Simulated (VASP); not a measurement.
# Ta2N (P-1) in VASP: single point with PBE

Aim: the single point of Ta2N with PBE.

Program: VASP 6.6.1. These are calculated values, not measurements. Logs are shortened: lines on timing, memory, paths and dates and some standing lists are left out, and cuts for length are marked.

### Step 1. The cell of the first run

The typed cell holds 3 atoms: a = 2.706 Å, b = 3.210 Å, c = 4.816 Å, α = 91.45°, β = 89.14°, γ = 114.73°.

### Step 2. Single point, PBE

The input, INCAR:

```
SYSTEM = Ta2N
  ALGO = Normal
  EDIFF = 1E-7
  ENCUT = 520
  GGA = PE
  ISIF = 2
  ISMEAR = 0
  LASPH = .TRUE.
  LCHARG = .TRUE.
  LELF = .TRUE.
  LREAL = .FALSE.
  LVHAR = .TRUE.
  LWAVE = .FALSE.
  NBANDS = 20
  NELM = 60
  PREC = Accurate
  SIGMA = 0.15
```

The input, KPOINTS:

```
k-points
0
G
  12 12 8
  0 0 0
```

The input, POSCAR:

```
Ta2N
1.0
    2.7058942000      0.0052176749      0.0215044852
   -1.3484284610      2.9129962350     -0.0397722391
    0.0338528830     -0.0527513203      4.8160782686
Ta N
2 1
Direct
    0.6862732301      0.3666124159      0.7419131889
    0.3137326047      0.6333882507      0.2580921503
   -0.0000058349     -0.0000006666     -0.0000053392
```

Potentials or basis: VASP PAW PBE potentials, release 64 (Ta_pv, N).

On the command line:

```bash
cat potpaw_PBE.64/Ta_pv/POTCAR potpaw_PBE.64/N/POTCAR > POTCAR
mpirun -np 1 vasp_std > vasp.out
```

OUTCAR:

```text
SYSTEM = Ta2N
   EDIFF = 1E-7
   ENCUT = 520
   GGA = PE
   ISIF = 2
   ISMEAR = 0
   LASPH = .TRUE.
   LREAL = .FALSE.
   NELM = 60
   PREC = Accurate

 ion  position               nearest neighbor table
   1  0.686  0.367  0.742-   3 2.13   3 2.14   3 2.20   2 2.80   2 2.84   2 2.91   2 2.93   2 3.13
                             2 3.31
   2  0.314  0.633  0.258-   3 2.13   3 2.14   3 2.20   1 2.80   1 2.84   1 2.91   1 2.93   1 3.13
                             1 3.31
   3  1.000  1.000  1.000-   1 2.13   2 2.13   1 2.14   2 2.14   1 2.20   2 2.20

  LATTYP: Found a triclinic cell.
 ALAT       =     3.2102006496
 B/A-ratio  =     2.3800979761
 C/A-ratio  =     0.8429331919
 COS(alpha) =     0.0068324540
 COS(beta)  =     0.4183796455
 COS(gamma) =     0.7080639296

  Lattice vectors:

 A1 = (  -1.3484284610,   2.9129962350,  -0.0397722391)
 A2 = (  -0.0248156050,   5.8839614652,  -4.8741182616)
 A3 = (  -2.7058942000,  -0.0052176749,  -0.0215044852)

Analysis of symmetry for initial positions (statically):
=====================================================================
 Subroutine PRICEL returns:
 Original cell was already a primitive cell.

 Routine SETGRP: Setting up the symmetry group for a
 triclinic supercell.

 Subroutine GETGRP returns: Found  1 space group operations
 (whereof  1 operations were pure point group operations)
 out of a pool of  2 trial point group operations.

The static configuration has the point symmetry C_1 .

Analysis of symmetry for dynamics (positions and initial velocities):
=====================================================================
 Subroutine PRICEL returns:
 Original cell was already a primitive cell.

 Routine SETGRP: Setting up the symmetry group for a
 triclinic supercell.

 Subroutine GETGRP returns: Found  1 space group operations
 (whereof  1 operations were pure point group operations)
 out of a pool of  2 trial point group operations.

The dynamic configuration has the point symmetry C_1 .

 Subroutine INISYM returns: Found  1 space group operations
 (whereof  1 operations are pure point group operations),
 and found     1 'primitive' translations

----------------------------------------------------------------------------------------

                                     Primitive cell

  volume of cell :      37.9892

  direct lattice vectors                    reciprocal lattice vectors
     2.705894200  0.005217675  0.021504485     0.369239786  0.170911537 -0.000723415
    -1.348428461  2.912996235 -0.039772239    -0.000691331  0.343020496  0.003762021
     0.033852883 -0.052751320  4.816078269    -0.001654418  0.002069594  0.207672119

  length of vectors
     2.705984680  3.210200650  4.816486127     0.406877496  0.343041822  0.207689021

  position of ions in fractional coordinates (direct lattice)
     0.686273230  0.366612416  0.741913189
     0.313732605  0.633388251  0.258092150
     0.999994165  0.999999333  0.999994661

  ion indices of the primitive-cell ions
   primitive index   ion index
                 1           1
                 2           2
                 3           3

----------------------------------------------------------------------------------------

 KPOINTS: k-points

Automatic generation of k-mesh.
 Grid dimensions read from file:
 generate k-points for:   12   12    8

 Generating k-lattice:

  Cartesian coordinates                     Fractional coordinates (reciprocal lattice)
     0.030769982  0.014242628 -0.000060285     0.083333333 -0.000000000  0.000000000
    -0.000057611  0.028585041  0.000313502    -0.000000000  0.083333333 -0.000000000
    -0.000206802  0.000258699  0.025959015     0.000000000 -0.000000000  0.125000000

  Length of vectors
     0.033906458  0.028586818  0.025961128

  Shift w.r.t. Gamma in fractional coordinates (k-lattice)
     0.000000000  0.000000000  0.000000000

 Subroutine IBZKPT returns following result:
 ===========================================

 Found    580 irreducible k-points:

 Following reciprocal coordinates:
            Coordinates               Weight
  0.000000  0.000000  0.000000      1.000000
  0.083333  0.000000 -0.000000      2.000000
  0.166667  0.000000 -0.000000      2.000000
  0.250000  0.000000 -0.000000      2.000000
  0.333333  0.000000  0.000000      2.000000
  0.416667  0.000000  0.000000      2.000000
[... 16 lines left out ...]
  0.250000  0.166667  0.000000      2.000000
  0.333333  0.166667 -0.000000      2.000000
 [... further k-points ...]
   k-points           NKPTS =    580   k-points in BZ     NKDIM =    580   number of bands    NBANDS=     20
   number of dos      NEDOS =    301   number of ions     NIONS =      3
   total plane-waves  NPLWV =  17280
   dimension x,y,z NGX =    20 NGY =   24 NGZ =   36
   dimension x,y,z NGXF=    40 NGYF=   48 NGZF=   72
   ions per type =               2   1
   NGX,Y,Z   is equivalent  to a cutoff of  12.29, 12.43, 12.43 a.u.
   NGXF,Y,Z  is equivalent  to a cutoff of  24.57, 24.86, 24.85 a.u.
 SYSTEM =  Ta2N
   PREC   = accura    normal or accurate (medium, high low for compatibility)
   ISTART =      0    job   : 0-new  1-cont  2-samecut
   ICHARG =      2    charge: 1-file 2-atom 10-const
   ISPIN  =      1    spin polarized calculation?
   LNONCOLLINEAR =      F non collinear calculations
   LSORBIT =      F    spin-orbit coupling
   LASPH  =      T    aspherical Exc in radial PAW
   ENCUT  =  520.0 eV  38.22 Ry    6.18 a.u.   5.03  5.97  8.96*2*pi/ulx,y,z
   NELM   =     60;   NELMIN=  2; NELMDL= -5     # of ELM steps
   EDIFF  = 0.1E-06   stopping-criterion for ELM
   LREAL  =      F    real-space projection
   EDIFFG = 0.1E-05   stopping-criterion for IOM
   NSW    =      0    number of steps for IOM
   IBRION =     -1    ionic relax: 0-MD 1-quasi-New 2-CG
   NFREE  =      0    steps in history (QN), initial steepest desc. (CG)
   ISIF   =      2    stress and relaxation
   ISYM   =      2    0-nonsym 1-usesym 2-fastsym
   POTIM  = 0.5000    time-step for ionic-motion
   TEBEG  =    0.0;   TEEND  =   0.0 temperature during run
   PSTRESS=    0.0 pullay stress
   NELECT =      27.0000    total number of electrons
   NUPDOWN=      -1.0000    fix difference up-down
   EMIN   =  10.00;   EMAX   =-10.00  energy-range for DOS
   EFERMI =   0.00;   METHOD = LEGACY
   ISMEAR =     0;   SIGMA  =   0.15  broadening in eV -4-tet -1-fermi 0-gaus
   EFERMI_NEDOS =   21; number of points for ismear=-14 and -15
   IALGO  =     38    algorithm
   IMIX   =      4    mixing-type and parameters
     AMIX     =   0.40;   BMIX     =  1.00
     AMIX_MAG =   1.60;   BMIX_MAG =  1.00
  volume/ion in A,a.u.               =      12.66        85.45
  Fermi-wavevector in a.u.,A,eV,Ry     =   1.460975  2.760842 29.040922  2.134448
  Thomas-Fermi vector in A             =   2.577361
   LORBIT       =      0    0 simple, 1 ext, 2 COOP (PROOUT), +10 PAW based schemes
   GGA     = PE    functional components
   LHFCALC =     F    Hartree Fock is set to
   AEXX    =    0.0000 exact exchange contribution
   IVDW    =     0    specifies the selected vdW correction
   LEPSILON=     F    determine dielectric tensor
   LRPA    =     F    only Hartree local field effects (RPA)
 non-spin polarized calculation
 Gauss-broadening in eV      SIGMA  =   0.15
  energy-cutoff  :      520.00
  volume of cell :       37.99
 maximum number of plane-waves:      1041
   NGX = 11   NGY = 11   NGZ = 17

 number of electron      26.9999997 magnetization

 Free energy of the ion-electron system (eV)
  ---------------------------------------------------
  ext. energy  EPLUGINS =         0.00000000
  ---------------------------------------------------
  free energy    TOTEN  =       -33.32682502 eV

  energy without entropy =      -33.31314388  energy(sigma->0) =      -33.31998445

 E-fermi :   7.7947     XC(G=0): -13.2190

 val. band max:        7.7927686470   @ k =  -0.0000  -0.3333   0.2500
 cond. band min:       7.7957923707   @ k =  -0.3333  -0.2500   0.3750
 fundamental gap:      0.0030237237
 Fermi energy:         7.7947355939

 k-point     1 :       0.0000    0.0000    0.0000
  band No.  band energies     occupation
      1     -27.6170      2.00000
      2     -26.7919      2.00000
      3     -26.7436      2.00000
      4     -26.3074      2.00000
      5     -26.2694      2.00000
      6     -26.0675      2.00000
[... 12 lines left out ...]
     19      11.4312      0.00000
     20      14.1495      0.00000

 k-point     2 :       0.0833    0.0000   -0.0000
  band No.  band energies     occupation
      1     -27.5819      2.00000
      2     -26.8020      2.00000
      3     -26.7487      2.00000
      4     -26.3727      2.00000
      5     -26.3049      2.00000
      6     -26.1740      2.00000
[... 12 lines left out ...]
     19      11.3505      0.00000
     20      14.1434      0.00000

 k-point     3 :       0.1667    0.0000   -0.0000
  band No.  band energies     occupation
      1     -27.4814      2.00000
      2     -26.8257      2.00000
      3     -26.7954      2.00000
      4     -26.5950      2.00000
      5     -26.4499      2.00000
      6     -26.3325      2.00000
[... 12 lines left out ...]
     19      12.2805      0.00000
     20      13.7406      0.00000

 k-point     4 :       0.2500    0.0000   -0.0000
  band No.  band energies     occupation
      1     -27.3292      2.00000
      2     -27.0328      2.00000
      3     -26.8745      2.00000
      4     -26.8433      2.00000
      5     -26.6581      2.00000
      6     -26.3840      2.00000
[... 12 lines left out ...]
     19      12.5479      0.00000
     20      13.9412      0.00000

 k-point     5 :       0.3333    0.0000    0.0000
  band No.  band energies     occupation
      1     -27.3490      2.00000
      2     -27.2076      2.00000
      3     -27.1408      2.00000
      4     -26.8722      2.00000
      5     -26.6928      2.00000
      6     -26.4653      2.00000
[... 12 lines left out ...]
     19      12.3392      0.00000
     20      13.5288      0.00000

 k-point     6 :       0.4167    0.0000    0.0000
  band No.  band energies     occupation
      1     -27.5799      2.00000
      2     -27.4458      2.00000
      3     -26.9666      2.00000
      4     -26.8732      2.00000
      5     -26.7052      2.00000
      6     -26.5797      2.00000
[... 12 lines left out ...]
     19      12.8226      0.00000
     20      13.8636      0.00000

 k-point     7 :       0.5000    0.0000   -0.0000
  band No.  band energies     occupation
      1     -27.6639      2.00000
      2     -27.5318      2.00000
      3     -26.9178      2.00000
      4     -26.7864      2.00000
      5     -26.7242      2.00000
      6     -26.6772      2.00000
[... 12 lines left out ...]
     19      12.4819      0.00000
     20      15.0146      0.00000
[... 277 lines left out ...]
 k-point    20 :       0.0000    0.1667    0.0000
  band No.  band energies     occupation
      1     -27.5595      2.00000
      2     -26.9560      2.00000
      3     -26.8399      2.00000
      4     -26.3299      2.00000
      5     -26.2924      2.00000
      6     -26.0743      2.00000
[... 12 lines left out ...]
     19      12.1084      0.00000
     20      13.2676      0.00000

 k-point    21 :       0.0833    0.1667   -0.0000
  band No.  band energies     occupation
      1     -27.4999      2.00000
      2     -27.0186      2.00000
      3     -26.8889      2.00000
      4     -26.4015      2.00000
      5     -26.3393      2.00000
      6     -26.1801      2.00000
[... 12 lines left out ...]
     19      12.4431      0.00000
     20      13.2546      0.00000

 k-point    22 :       0.1667    0.1667   -0.0000
  band No.  band energies     occupation
      1     -27.3828      2.00000
      2     -27.0645      2.00000
      3     -26.9472      2.00000
      4     -26.6296      2.00000
      5     -26.4500      2.00000
      6     -26.3771      2.00000
[... 12 lines left out ...]
     19      12.6741      0.00000
     20      13.4552      0.00000

 k-point    23 :       0.2500    0.1667    0.0000
  band No.  band energies     occupation
      1     -27.2242      2.00000
      2     -27.1597      2.00000
      3     -27.0195      2.00000
      4     -26.8882      2.00000
      5     -26.7241      2.00000
      6     -26.4391      2.00000
[... 12 lines left out ...]
     19      12.8414      0.00000
     20      12.9801      0.00000

 k-point    24 :       0.3333    0.1667   -0.0000
  band No.  band energies     occupation
      1     -27.4019      2.00000
      2     -27.2022      2.00000
      3     -27.0468      2.00000
      4     -26.9986      2.00000
      5     -26.7917      2.00000
      6     -26.5292      2.00000
[... 12 lines left out ...]
     19      12.4620      0.00000
     20      13.3359      0.00000

 [... further k-points ...]

------------------------ aborting loop because EDIFF is reached ----------------------------------------

  FORCE on cell =-STRESS in cart. coord.  units (eV):
  Direction    XX          YY          ZZ          XY          YZ          ZX
  --------------------------------------------------------------------------------------
  -------------------------------------------------------------------------------------
  Total       15.0957914     -2.0511984      6.8711932      0.1197755     -2.5057517     -0.5122870
  in kB      636.6583682    -86.5083931    289.7895528      5.0514779   -105.6789752    -21.6054790
  external PRESSURE =     279.9798426 kB  Pullay stress =       0.0000000 kB

 VOLUME and BASIS-vectors are now :
 -----------------------------------------------------------------------------
  energy-cutoff  :      520.00
  volume of cell :       37.99
      direct lattice vectors                 reciprocal lattice vectors
     2.705894200  0.005217675  0.021504485     0.369239786  0.170911537 -0.000723415
    -1.348428461  2.912996235 -0.039772239    -0.000691331  0.343020496  0.003762021
     0.033852883 -0.052751320  4.816078269    -0.001654418  0.002069594  0.207672119

 POSITION                                       TOTAL-FORCE (eV/Angst)
 -----------------------------------------------------------------------------------
      1.38775      1.03238      3.57329         0.000271      0.010116     -0.059153
      0.00359      1.83308      1.22455        -0.000617     -0.009947      0.058494
      1.39130      2.86546      4.79778         0.000346     -0.000169      0.000659
 -----------------------------------------------------------------------------------
    total drift:                                0.000001     -0.000008     -0.000008

  FREE ENERGIE OF THE ION-ELECTRON SYSTEM (eV)
  ---------------------------------------------------
  free  energy   TOTEN  =       -33.3268250191 eV

  energy  without entropy=      -33.3131438793  energy(sigma->0) =      -33.31998445
```

It took 5.6 min on 1 thread of AMD EPYC 7R13 (Zen 3), shared host; peak memory 0.43 GiB.

Results:

* Free energy: -33.3268 eV
* Pressure: 28.0 GPa
* Largest force: 0.060 eV/Å
* Band gap on the k mesh: zero (an odd number of electrons rules out a gap without spin polarisation)

Forces on the atoms (eV/Å):
```
Ta   0.000  0.010 -0.059
Ta  -0.001 -0.010  0.058
N    0.000  0.000  0.001
```

Caveat: the stress differs along the axes, from -9 to 64 GPa; spin-orbit coupling is left out, which moves the levels of the heavy elements.
